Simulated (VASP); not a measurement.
# CdP (P1) in VASP: single point with PBE

Aim: the single point of CdP with PBE.

Program: VASP 6.6.1. These are calculated values, not measurements. Logs are shortened: lines on timing, memory, paths and dates and some standing lists are left out, and cuts for length are marked.

### 1 The cell of the first run

The typed cell holds 4 atoms: a = 4.381 Å, b = 4.381 Å, c = 4.140 Å, α = 90.00°, β = 90.00°, γ = 90.00°.

### 2 Single point, PBE

INCAR reads:

```
  ALGO = Normal
  EDIFF = 1E-6
  ENCUT = 400
  GGA = PE
  GGA_COMPAT = F
  ISIF = 2
  ISMEAR = 1
  LASPH = T
  LCHARG = F
  LREAL = F
  LWAVE = F
  NBANDS = 25
  NELM = 120
  PREC = Accurate
  SIGMA = 0.15
```

KPOINTS reads:

```
k-points
0
Gamma
  3 3 4
```

POSCAR reads:

```
CdP
1.0
    4.3811760000      0.0000000000      0.0000000000
    0.0000000000      4.3811760000      0.0000000000
    0.0000000000      0.0000000000      4.1402390000
Cd P
2 2
Direct
    0.0134094134      0.5040733356      0.4928717883
    0.4722476340     -0.0269838509      0.4969099610
    0.0187970079      0.0645233152     -0.0118215398
    0.5349620741      0.5189433157      0.0502724601
```

Potentials or basis: VASP PAW PBE potentials, release 64 (Cd, P).

Launch:

```console
cat potpaw_PBE.64/Cd/POTCAR potpaw_PBE.64/P/POTCAR > POTCAR
mpirun -np 1 vasp_std > vasp.out
```

OUTCAR:

```text
EDIFF = 1E-6
   ENCUT = 400
   GGA = PE
   ISIF = 2
   ISMEAR = 1
   LASPH = T
   LREAL = F
   NELM = 120
   PREC = Accurate

 ion  position               nearest neighbor table
   1  0.013  0.504  0.493-   4 2.78   3 2.81   3 2.84   2 2.87   4 2.93   2 3.07   4 3.12   2 3.14
                             3 3.20   3 3.22   4 3.25   2 3.32
   2  0.472  0.973  0.497-   4 2.73   3 2.87   1 2.87   3 2.92   4 3.04   4 3.05   1 3.07   1 3.14
                             3 3.17   3 3.21   1 3.32   4 3.32
   3  0.019  0.065  0.988-   1 2.81   1 2.84   2 2.87   4 2.92   2 2.92   2 3.17   1 3.20   2 3.21
                             1 3.22
   4  0.535  0.519  0.050-   2 2.73   1 2.78   3 2.92   1 2.93   2 3.04   2 3.05   1 3.12   1 3.25
                             2 3.32

  LATTYP: Found a simple tetragonal cell.
 ALAT       =     4.3811760000
 C/A-ratio  =     0.9450063179

  Lattice vectors:

 A1 = (   4.3811760000,   0.0000000000,   0.0000000000)
 A2 = (   0.0000000000,   4.3811760000,   0.0000000000)
 A3 = (   0.0000000000,   0.0000000000,   4.1402390000)

Analysis of symmetry for initial positions (statically):
=====================================================================
 Subroutine PRICEL returns:
 Original cell was already a primitive cell.

 Routine SETGRP: Setting up the symmetry group for a
 simple tetragonal supercell.

 Subroutine GETGRP returns: Found  1 space group operations
 (whereof  1 operations were pure point group operations)
 out of a pool of 16 trial point group operations.

The static configuration has the point symmetry C_1 .

Analysis of symmetry for dynamics (positions and initial velocities):
=====================================================================
 Subroutine PRICEL returns:
 Original cell was already a primitive cell.

 Routine SETGRP: Setting up the symmetry group for a
 simple tetragonal supercell.

 Subroutine GETGRP returns: Found  1 space group operations
 (whereof  1 operations were pure point group operations)
 out of a pool of 16 trial point group operations.

The dynamic configuration has the point symmetry C_1 .

 Subroutine INISYM returns: Found  1 space group operations
 (whereof  1 operations are pure point group operations),
 and found     1 'primitive' translations

----------------------------------------------------------------------------------------

                                     Primitive cell

  volume of cell :      79.4707

  direct lattice vectors                    reciprocal lattice vectors
     4.381176000  0.000000000  0.000000000     0.228249219  0.000000000  0.000000000
     0.000000000  4.381176000  0.000000000     0.000000000  0.228249219  0.000000000
     0.000000000  0.000000000  4.140239000     0.000000000  0.000000000  0.241531950

  length of vectors
     4.381176000  4.381176000  4.140239000     0.228249219  0.228249219  0.241531950

  position of ions in fractional coordinates (direct lattice)
     0.013409413  0.504073336  0.492871788
     0.472247634  0.973016149  0.496909961
     0.018797008  0.064523315  0.988178460
     0.534962074  0.518943316  0.050272460

  ion indices of the primitive-cell ions
   primitive index   ion index
                 1           1
                 2           2
                 3           3
                 4           4

----------------------------------------------------------------------------------------

 KPOINTS: k-points

Automatic generation of k-mesh.
 Grid dimensions read from file:
 generate k-points for:    3    3    4

 Generating k-lattice:

  Cartesian coordinates                     Fractional coordinates (reciprocal lattice)
     0.076083073  0.000000000  0.000000000     0.333333333  0.000000000  0.000000000
     0.000000000  0.076083073  0.000000000     0.000000000  0.333333333  0.000000000
     0.000000000  0.000000000  0.060382988     0.000000000  0.000000000  0.250000000

  Length of vectors
     0.076083073  0.076083073  0.060382988

  Shift w.r.t. Gamma in fractional coordinates (k-lattice)
     0.000000000  0.000000000  0.000000000

 Subroutine IBZKPT returns following result:
 ===========================================

 Found     19 irreducible k-points:

 Following reciprocal coordinates:
            Coordinates               Weight
  0.000000  0.000000  0.000000      1.000000
  0.333333  0.000000  0.000000      2.000000
  0.000000  0.333333  0.000000      2.000000
  0.333333  0.333333  0.000000      2.000000
 -0.333333  0.333333  0.000000      2.000000
  0.000000  0.000000  0.250000      2.000000
[... 11 lines left out ...]
  0.333333  0.333333  0.500000      2.000000
 -0.333333  0.333333  0.500000      2.000000
   k-points           NKPTS =     19   k-points in BZ     NKDIM =     19   number of bands    NBANDS=     25
   number of dos      NEDOS =    301   number of ions     NIONS =      4
   total plane-waves  NPLWV =  25200
   dimension x,y,z NGX =    30 NGY =   30 NGZ =   28
   dimension x,y,z NGXF=    60 NGYF=   60 NGZF=   56
   ions per type =               2   2
   NGX,Y,Z   is equivalent  to a cutoff of  11.38, 11.38, 11.24 a.u.
   NGXF,Y,Z  is equivalent  to a cutoff of  22.77, 22.77, 22.49 a.u.
 SYSTEM =  unknown system
   PREC   = accura    normal or accurate (medium, high low for compatibility)
   ISTART =      0    job   : 0-new  1-cont  2-samecut
   ICHARG =      2    charge: 1-file 2-atom 10-const
   ISPIN  =      1    spin polarized calculation?
   LNONCOLLINEAR =      F non collinear calculations
   LSORBIT =      F    spin-orbit coupling
   LASPH  =      T    aspherical Exc in radial PAW
   ENCUT  =  400.0 eV  29.40 Ry    5.42 a.u.   7.14  7.14  6.75*2*pi/ulx,y,z
   NELM   =    120;   NELMIN=  2; NELMDL= -5     # of ELM steps
   EDIFF  = 0.1E-05   stopping-criterion for ELM
   LREAL  =      F    real-space projection
[... 7 lines left out ...]
   TEBEG  =    0.0;   TEEND  =   0.0 temperature during run
   PSTRESS=    0.0 pullay stress
   NELECT =      34.0000    total number of electrons
   NUPDOWN=      -1.0000    fix difference up-down
   EMIN   =  10.00;   EMAX   =-10.00  energy-range for DOS
   EFERMI =   0.00;   METHOD = LEGACY
   ISMEAR =     1;   SIGMA  =   0.15  broadening in eV -4-tet -1-fermi 0-gaus
   EFERMI_NEDOS =   21; number of points for ismear=-14 and -15
   IALGO  =     38    algorithm
   IMIX   =      4    mixing-type and parameters
     AMIX     =   0.40;   BMIX     =  1.00
     AMIX_MAG =   1.60;   BMIX_MAG =  1.00
  volume/ion in A,a.u.               =      19.87       134.07
  Fermi-wavevector in a.u.,A,eV,Ry     =   1.233575  2.331119 20.704082  1.521707
  Thomas-Fermi vector in A             =   2.368300
   LORBIT       =      0    0 simple, 1 ext, 2 COOP (PROOUT), +10 PAW based schemes
   GGA     = PE    functional components
   LHFCALC =     F    Hartree Fock is set to
   AEXX    =    0.0000 exact exchange contribution
   IVDW    =     0    specifies the selected vdW correction
   LEPSILON=     F    determine dielectric tensor
   LRPA    =     F    only Hartree local field effects (RPA)
 non-spin polarized calculation
 Methfessel and Paxton  Order N= 1 SIGMA  =   0.15
  energy-cutoff  :      400.00
  volume of cell :       79.47
 maximum number of plane-waves:      1448
 NGX is ok and might be reduce to    30

 number of electron      34.0000003 magnetization

 Free energy of the ion-electron system (eV)
  ---------------------------------------------------
  ext. energy  EPLUGINS =         0.00000000
  ---------------------------------------------------
  free energy    TOTEN  =       -10.31328224 eV

  energy without entropy =      -10.31288207  energy(sigma->0) =      -10.31314885

 E-fermi :   4.5237     XC(G=0): -10.7424

 val. band max:        4.4764533449   @ k =  -0.3333  -0.3333   0.2500
 cond. band min:       4.5653489275   @ k =  -0.3333   0.3333   0.2500
 fundamental gap:      0.0888955826
 Fermi energy:         4.5236841677

 k-point     1 :       0.0000    0.0000    0.0000
  band No.  band energies     occupation
      1      -7.7736      2.00000
      2      -5.4900      2.00000
      3      -4.9470      2.00000
      4      -4.6265      2.00000
      5      -4.4361      2.00000
      6      -4.4075      2.00000
[... 17 lines left out ...]
     24      11.5277      0.00000
     25      11.9425      0.00000

 k-point     2 :       0.3333    0.0000    0.0000
  band No.  band energies     occupation
      1      -7.0750      2.00000
      2      -5.6776      2.00000
      3      -4.7027      2.00000
      4      -4.4685      2.00000
      5      -4.3903      2.00000
      6      -4.3314      2.00000
[... 17 lines left out ...]
     24      12.2952      0.00000
     25      12.5771      0.00000

 k-point     3 :       0.0000    0.3333    0.0000
  band No.  band energies     occupation
      1      -7.1036      2.00000
      2      -5.6247      2.00000
      3      -4.6971      2.00000
      4      -4.4620      2.00000
      5      -4.4116      2.00000
      6      -4.3399      2.00000
[... 17 lines left out ...]
     24      12.2368      0.00000
     25      12.7374      0.00000

 k-point     4 :       0.3333    0.3333    0.0000
  band No.  band energies     occupation
      1      -6.5179      2.00000
      2      -5.5229      2.00000
      3      -4.6933      2.00000
      4      -4.5532      2.00000
      5      -4.5119      2.00000
      6      -4.4531      2.00000
[... 17 lines left out ...]
     24      10.0136      0.00000
     25      11.4596      0.00000
[... 337 lines left out ...]
 k-point    17 :       0.0000    0.3333    0.5000
  band No.  band energies     occupation
      1      -6.6047      2.00000
      2      -5.5097      2.00000
      3      -4.7104      2.00000
      4      -4.5884      2.00000
      5      -4.4962      2.00000
      6      -4.3673      2.00000
[... 17 lines left out ...]
     24      12.1348      0.00000
     25      12.9255      0.00000

 k-point    18 :       0.3333    0.3333    0.5000
  band No.  band energies     occupation
      1      -6.3638      2.00000
      2      -5.9135      2.00000
      3      -4.7005      2.00000
      4      -4.4795      2.00000
      5      -4.4136      2.00000
      6      -4.2115      2.00000
[... 17 lines left out ...]
     24      12.6519      0.00000
     25      14.3923      0.00000

 k-point    19 :      -0.3333    0.3333    0.5000
  band No.  band energies     occupation
      1      -6.4039      2.00000
      2      -5.8581      2.00000
      3      -4.7640      2.00000
      4      -4.4487      2.00000
      5      -4.3925      2.00000
      6      -4.2011      2.00000
[... 17 lines left out ...]
     24      12.6654      0.00000
     25      14.2412      0.00000

------------------------ aborting loop because EDIFF is reached ----------------------------------------

  FORCE on cell =-STRESS in cart. coord.  units (eV):
  Direction    XX          YY          ZZ          XY          YZ          ZX
  --------------------------------------------------------------------------------------
  -------------------------------------------------------------------------------------
  Total        0.1762104      0.7258687     -0.7299568     -0.0691898      0.5510953      0.1325156
  in kB        3.5525091     14.6339599    -14.7163788     -1.3949087     11.1104202      2.6715969
  external PRESSURE =       1.1566967 kB  Pullay stress =       0.0000000 kB

 VOLUME and BASIS-vectors are now :
 -----------------------------------------------------------------------------
  energy-cutoff  :      400.00
  volume of cell :       79.47
      direct lattice vectors                 reciprocal lattice vectors
     4.381176000  0.000000000  0.000000000     0.228249219  0.000000000  0.000000000
     0.000000000  4.381176000  0.000000000     0.000000000  0.228249219  0.000000000
     0.000000000  0.000000000  4.140239000     0.000000000  0.000000000  0.241531950

 POSITION                                       TOTAL-FORCE (eV/Angst)
 -----------------------------------------------------------------------------------
      0.05875      2.20843      2.04061        -0.310330     -0.137245      0.176809
      2.06900      4.26296      2.05733         0.315098      0.207456      0.206100
      0.08235      0.28269      4.09129        -0.117407     -0.052612     -0.481982
      2.34376      2.27358      0.20814         0.112640     -0.017599      0.099072
 -----------------------------------------------------------------------------------
    total drift:                               -0.000107      0.000406      0.000401

  FREE ENERGIE OF THE ION-ELECTRON SYSTEM (eV)
  ---------------------------------------------------
  free  energy   TOTEN  =       -10.3132822444 eV

  energy  without entropy=      -10.3128820676  energy(sigma->0) =      -10.31314885
```

Wall time 41 s (1 thread of Intel Xeon 8259CL, shared host); peak memory 0.14 GiB.

What came out:

```
Free energy            : -10.3133 eV
Pressure               : 0.1 GPa
Largest force          : 0.499 eV/Å
Band gap on the k mesh : zero (bands 17 and 18 overlap by 1.14 eV)
```

Forces on the atoms (eV/Å):
```
Cd  -0.310 -0.137  0.177
Cd   0.315  0.207  0.206
P   -0.117 -0.053 -0.482
P    0.113 -0.018  0.099
```

Levels at points of the mesh, in eV from the Fermi level:
| k point | band 14 | band 15 | band 16 | band 17 | band 18 | band 19 | band 20 | band 21 |
| --- | --- | --- | --- | --- | --- | --- | --- | --- |
| (0.00, 0.00, 0.00) | -3.60 | -2.97 | -1.68 | 0.05 | 0.50 | 1.41 | 1.71 | 5.21 |
| (0.00, 0.00, 0.50) | -2.35 | -2.13 | -0.79 | 0.72 | 0.99 | 1.77 | 2.52 | 2.75 |

Caveat: the k points lie up to 0.48 Å⁻¹ apart, too coarse for converged energies and pressures of a metal.

The gap in the log of VASP goes by the Fermi energy; the results here count the filled bands.